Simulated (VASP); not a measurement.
# V (Im-3m) in VASP: single point with PBEsol

Aim: the single point of V with PBEsol.

Everything below comes from runs of VASP 6.6.1. Logs are shortened: lines on timing, memory, paths and dates and some standing lists are left out, and cuts for length are marked.

## (1) The cell of the first run

It takes space group Im-3m (No. 229, cubic). Conventional cell: a = 2.960 Å, b = 2.960 Å, c = 2.960 Å, α = 90.00°, β = 90.00°, γ = 90.00°. Within 3.4 Å of V (site symmetry m-3m) lie 14 V at 2.56 to 2.96 Å.

## (2) Single point, PBEsol

INCAR

```
ALGO = Normal
EDIFF = 1E-6
ENCUT = 500
GGA = PS
GGA_COMPAT = F
ISIF = 2
ISMEAR = -1
LASPH = T
LCHARG = T
LELF = T
LREAL = F
LVHAR = T
LWAVE = F
NBANDS = 12
NELM = 120
PREC = Accurate
SIGMA = 0.1
```

KPOINTS

```
k-points
0
Gamma
  24 24 24
```

POSCAR

```
V
1.0
   -1.4800450333      1.4800450333      1.4800450333
    1.4800450333     -1.4800450333      1.4800450333
    1.4800450333      1.4800450333     -1.4800450333
V
1
Direct
    0.0000000000      0.0000000000      0.0000000000
```

Potentials or basis: VASP PAW PBE potentials, release 64 (V_sv).

Run with:

```console
cat potpaw_PBE.64/V_sv/POTCAR > POTCAR
mpirun -np 1 vasp_std > vasp.out
```

OUTCAR:

```text
EDIFF = 1E-6
   ENCUT = 500
   GGA = PS
   ISIF = 2
   ISMEAR = -1
   LASPH = T
   LREAL = F
   NELM = 120
   PREC = Accurate

 ion  position               nearest neighbor table
   1  0.000  0.000  0.000-

  LATTYP: Found a body centered cubic cell.
 ALAT       =     2.9600900666

  Lattice vectors:

 A1 = (  -1.4800450333,   1.4800450333,   1.4800450333)
 A2 = (   1.4800450333,  -1.4800450333,   1.4800450333)
 A3 = (   1.4800450333,   1.4800450333,  -1.4800450333)

Analysis of symmetry for initial positions (statically):
=====================================================================
 Subroutine PRICEL returns:
 Original cell was already a primitive cell.

 Routine SETGRP: Setting up the symmetry group for a
 body centered cubic supercell.

 Subroutine GETGRP returns: Found 48 space group operations
 (whereof 48 operations were pure point group operations)
 out of a pool of 48 trial point group operations.

The static configuration has the point symmetry O_h .

Analysis of symmetry for dynamics (positions and initial velocities):
=====================================================================
 Subroutine PRICEL returns:
 Original cell was already a primitive cell.

 Routine SETGRP: Setting up the symmetry group for a
 body centered cubic supercell.

 Subroutine GETGRP returns: Found 48 space group operations
 (whereof 48 operations were pure point group operations)
 out of a pool of 48 trial point group operations.

The dynamic configuration has the point symmetry O_h .

 Subroutine INISYM returns: Found 48 space group operations
 (whereof 48 operations are pure point group operations),
 and found     1 'primitive' translations

----------------------------------------------------------------------------------------

                                     Primitive cell

  volume of cell :      12.9684

  direct lattice vectors                    reciprocal lattice vectors
    -1.480045033  1.480045033  1.480045033     0.000000000  0.337827558  0.337827558
     1.480045033 -1.480045033  1.480045033     0.337827558  0.000000000  0.337827558
     1.480045033  1.480045033 -1.480045033     0.337827558  0.337827558  0.000000000

  length of vectors
     2.563513195  2.563513195  2.563513195     0.477760315  0.477760315  0.477760315

  position of ions in fractional coordinates (direct lattice)
     0.000000000  0.000000000  0.000000000

  ion indices of the primitive-cell ions
   primitive index   ion index
                 1           1

----------------------------------------------------------------------------------------

 KPOINTS: k-points

Automatic generation of k-mesh.
 Grid dimensions read from file:
 generate k-points for:   24   24   24

 Generating k-lattice:

  Cartesian coordinates                     Fractional coordinates (reciprocal lattice)
     0.000000000  0.014076148  0.014076148     0.041666667  0.000000000  0.000000000
     0.014076148  0.000000000  0.014076148     0.000000000  0.041666667  0.000000000
     0.014076148  0.014076148  0.000000000     0.000000000  0.000000000  0.041666667

  Length of vectors
     0.019906680  0.019906680  0.019906680

  Shift w.r.t. Gamma in fractional coordinates (k-lattice)
     0.000000000  0.000000000  0.000000000

 Subroutine IBZKPT returns following result:
 ===========================================

 Found    413 irreducible k-points:

 Following reciprocal coordinates:
            Coordinates               Weight
  0.000000  0.000000  0.000000      1.000000
  0.041667  0.000000  0.000000     12.000000
  0.083333  0.000000  0.000000     12.000000
  0.125000  0.000000  0.000000     12.000000
  0.166667  0.000000  0.000000     12.000000
  0.208333  0.000000  0.000000     12.000000
[... 16 lines left out ...]
  0.416667  0.041667  0.000000     48.000000
  0.458333  0.041667  0.000000     48.000000
 [... further k-points ...]
   k-points           NKPTS =    413   k-points in BZ     NKDIM =    413   number of bands    NBANDS=     12
   number of dos      NEDOS =    301   number of ions     NIONS =      1
   total plane-waves  NPLWV =   8000
   dimension x,y,z NGX =    20 NGY =   20 NGZ =   20
   dimension x,y,z NGXF=    40 NGYF=   40 NGZF=   40
   ions per type =               1
   NGX,Y,Z   is equivalent  to a cutoff of  12.97, 12.97, 12.97 a.u.
   NGXF,Y,Z  is equivalent  to a cutoff of  25.94, 25.94, 25.94 a.u.
 SYSTEM =  unknown system
   PREC   = accura    normal or accurate (medium, high low for compatibility)
   ISTART =      0    job   : 0-new  1-cont  2-samecut
   ICHARG =      2    charge: 1-file 2-atom 10-const
   ISPIN  =      1    spin polarized calculation?
   LNONCOLLINEAR =      F non collinear calculations
   LSORBIT =      F    spin-orbit coupling
   LASPH  =      T    aspherical Exc in radial PAW
   ENCUT  =  500.0 eV  36.75 Ry    6.06 a.u.   4.67  4.67  4.67*2*pi/ulx,y,z
   NELM   =    120;   NELMIN=  2; NELMDL= -5     # of ELM steps
   EDIFF  = 0.1E-05   stopping-criterion for ELM
   LREAL  =      F    real-space projection
   EDIFFG = 0.1E-04   stopping-criterion for IOM
   NSW    =      0    number of steps for IOM
   IBRION =     -1    ionic relax: 0-MD 1-quasi-New 2-CG
   NFREE  =      0    steps in history (QN), initial steepest desc. (CG)
   ISIF   =      2    stress and relaxation
   ISYM   =      2    0-nonsym 1-usesym 2-fastsym
   POTIM  = 0.5000    time-step for ionic-motion
   TEBEG  =    0.0;   TEEND  =   0.0 temperature during run
   PSTRESS=    0.0 pullay stress
   NELECT =      13.0000    total number of electrons
   NUPDOWN=      -1.0000    fix difference up-down
   EMIN   =  10.00;   EMAX   =-10.00  energy-range for DOS
   EFERMI =   0.00;   METHOD = LEGACY
   ISMEAR =    -1;   SIGMA  =   0.10  broadening in eV -4-tet -1-fermi 0-gaus
   EFERMI_NEDOS =   21; number of points for ismear=-14 and -15
   IALGO  =     38    algorithm
   IMIX   =      4    mixing-type and parameters
     AMIX     =   0.40;   BMIX     =  1.00
     AMIX_MAG =   1.60;   BMIX_MAG =  1.00
  volume/ion in A,a.u.               =      12.97        87.51
  Fermi-wavevector in a.u.,A,eV,Ry     =   1.638429  3.096182 36.524164  2.684450
  Thomas-Fermi vector in A             =   2.729403
   LORBIT       =      0    0 simple, 1 ext, 2 COOP (PROOUT), +10 PAW based schemes
   GGA     = PS    functional components
   LHFCALC =     F    Hartree Fock is set to
   AEXX    =    0.0000 exact exchange contribution
   IVDW    =     0    specifies the selected vdW correction
   LEPSILON=     F    determine dielectric tensor
   LRPA    =     F    only Hartree local field effects (RPA)
 non-spin polarized calculation
  energy-cutoff  :      500.00
  volume of cell :       12.97
 maximum number of plane-waves:       370
   NGX =  9   NGY =  9   NGZ =  9

 number of electron      13.0000001 magnetization

 Free energy of the ion-electron system (eV)
  ---------------------------------------------------
  ext. energy  EPLUGINS =         0.00000000
  ---------------------------------------------------
  free energy    TOTEN  =        -9.66247893 eV

  energy without entropy =       -9.60823086  energy(sigma->0) =       -9.63535490

 E-fermi :  10.0609     XC(G=0): -13.2671

 val. band max:       10.0594643959   @ k =  -0.2917   0.3750   0.1250
 cond. band min:      10.0613050194   @ k =  -0.3333   0.3333   0.1667
 fundamental gap:      0.0018406235
 Fermi energy:        10.0608568021

 k-point     1 :       0.0000    0.0000    0.0000
  band No.  band energies     occupation
      1     -53.3849      2.00000
      2     -26.7203      2.00000
      3     -26.7203      2.00000
      4     -26.7203      2.00000
      5       3.3632      2.00000
      6      10.4646      0.03468
      7      10.4646      0.03468
      8      10.4646      0.03468
      9      12.5674      0.00000
     10      12.5674      0.00000
     11      30.8239      0.00000
     12      30.8239      0.00000

 k-point     2 :       0.0417    0.0000    0.0000
  band No.  band energies     occupation
      1     -53.3809      2.00000
      2     -26.7387      2.00000
      3     -26.7259      2.00000
      4     -26.7204      2.00000
      5       3.4364      2.00000
      6      10.4324      0.04755
      7      10.4584      0.03685
      8      10.5177      0.02054
      9      12.5288      0.00000
     10      12.5694      0.00000
     11      30.7138      0.00000
     12      30.8207      0.00000

 k-point     3 :       0.0833    0.0000    0.0000
  band No.  band energies     occupation
      1     -53.3694      2.00000
      2     -26.7924      2.00000
      3     -26.7421      2.00000
      4     -26.7209      2.00000
      5       3.6526      2.00000
      6      10.3391      0.11659
      7      10.4338      0.04690
      8      10.6752      0.00428
      9      12.4283      0.00000
     10      12.5759      0.00000
     11      30.3766      0.00000
     12      30.7794      0.00000
[... 286 lines left out ...]
 k-point    23 :       0.4167    0.0417    0.0000
  band No.  band energies     occupation
      1     -53.1586      2.00000
      2     -27.7048      2.00000
      3     -27.0313      2.00000
      4     -26.7361      2.00000
      5       6.7714      2.00000
      6       8.8967      1.99998
      7      11.2657      0.00001
      8      12.5682      0.00000
      9      13.0069      0.00000
     10      14.3069      0.00000
     11      21.2859      0.00000
     12      26.3737      0.00000

 k-point    24 :       0.4583    0.0417    0.0000
  band No.  band energies     occupation
      1     -53.1507      2.00000
      2     -27.7374      2.00000
      3     -27.0421      2.00000
      4     -26.7364      2.00000
      5       6.7706      2.00000
      6       8.8492      1.99999
      7      11.5813      0.00000
      8      12.5715      0.00000
      9      13.0604      0.00000
     10      14.4950      0.00000
     11      20.7631      0.00000
     12      26.1964      0.00000

 [... further k-points ...]

------------------------ aborting loop because EDIFF is reached ----------------------------------------

  FORCE on cell =-STRESS in cart. coord.  units (eV):
  Direction    XX          YY          ZZ          XY          YZ          ZX
  --------------------------------------------------------------------------------------
  -------------------------------------------------------------------------------------
  Total        0.0067816      0.0067816      0.0067816     -0.0000000     -0.0000000      0.0000000
  in kB        0.8378289      0.8378289      0.8378289     -0.0000000     -0.0000000      0.0000000
  external PRESSURE =       0.8378289 kB  Pullay stress =       0.0000000 kB

 VOLUME and BASIS-vectors are now :
 -----------------------------------------------------------------------------
  energy-cutoff  :      500.00
  volume of cell :       12.97
      direct lattice vectors                 reciprocal lattice vectors
    -1.480045033  1.480045033  1.480045033     0.000000000  0.337827558  0.337827558
     1.480045033 -1.480045033  1.480045033     0.337827558  0.000000000  0.337827558
     1.480045033  1.480045033 -1.480045033     0.337827558  0.337827558  0.000000000

 POSITION                                       TOTAL-FORCE (eV/Angst)
 -----------------------------------------------------------------------------------
      0.00000      0.00000      0.00000         0.000000     -0.000000     -0.000000
 -----------------------------------------------------------------------------------
    total drift:                                0.000000      0.000000      0.000000

  FREE ENERGIE OF THE ION-ELECTRON SYSTEM (eV)
  ---------------------------------------------------
  free  energy   TOTEN  =        -9.6624789321 eV

  energy  without entropy=       -9.6082308636  energy(sigma->0) =       -9.63535490
```

Run time: 44 s. Hardware: 1 thread of Intel Xeon 8481C, shared host; peak memory 0.18 GiB.

Results:

* Free energy: -9.6625 eV
* Pressure: 0.1 GPa
* Band gap on the k mesh: zero (an odd number of electrons rules out a gap without spin polarisation)

Levels at points of the mesh, in eV from the Fermi level:
| k point | band 4 | band 5 | band 6 | band 7 | band 8 | band 9 | band 10 | band 11 |
| --- | --- | --- | --- | --- | --- | --- | --- | --- |
| (0.00, 0.00, 0.00) | -36.78 | -6.70 | 0.40 | 0.40 | 0.40 | 2.51 | 2.51 | 20.76 |
| (0.50, 0.00, 0.00) | -36.79 | -3.34 | -1.23 | 1.77 | 2.52 | 2.89 | 4.34 | 10.64 |
| (0.50, 0.50, 0.50) | -37.48 | -3.20 | -3.20 | 3.92 | 3.92 | 3.92 | 10.52 | 10.52 |

Caveat: the PAW data sets were made with another functional, which shifts forces and pressure a little.
